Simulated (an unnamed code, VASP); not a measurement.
# One calculation of AgCl, two programs

```
CELL_PARAMETERS angstrom
3.39559 0.00000 0.00000
0.00000 3.39559 0.00000
0.00000 0.00000 3.39559
ATOMIC_POSITIONS crystal
Ag 0.00000 0.00000 0.00000
Cl 0.50000 0.50000 0.50000
```

Alike in both runs: task single point; functional HSE06; k mesh 4 × 4 × 4; no spin polarisation.

|  | VASP | unnamed code |
| --- | --- | --- |
| version | VASP 6.6.1 | unnamed code |
| potentials or method | VASP PAW PBE potentials, release 64 (Ag, Cl) | plane waves, PAW |
| plane-wave cutoff (eV) | 400 | 420 |
| occupations | gaussian, width 0.01 eV | fixed |
| valence electrons in the cell | 18 | 26 |

|  | VASP | unnamed code | unnamed code less VASP |
| --- | --- | --- | --- |
| gap on the k mesh at the Fermi level (eV) | 2.01 | 2.02 | +0.014 |
| pressure (GPa) | 1.1 | 1.5 | +0.39 |

VASP's potentials hold 18 valence electrons a cell and the unnamed code's 26, so a difference there can come from the potentials and not from the codes. The unnamed code's warnings: stress exchange threshold loose, stress scf threshold loose.

The k mesh is coarse, so the values compare programs but aren't converged.

Cost of the runs:

- unnamed code: 14 s of wall time on 4 threads of an Arm Neoverse N1, started by `dft run input.yaml --threads 4 --pin off --max-ram 5529MiB --backend cpu --events-out ev --progress --plain --runs-dir out`.

Each time is that of a single run on a host shared with other jobs, which can slow it. A time includes anything else that the run computed. The unnamed code was a development build. These times show the scale of the cost.
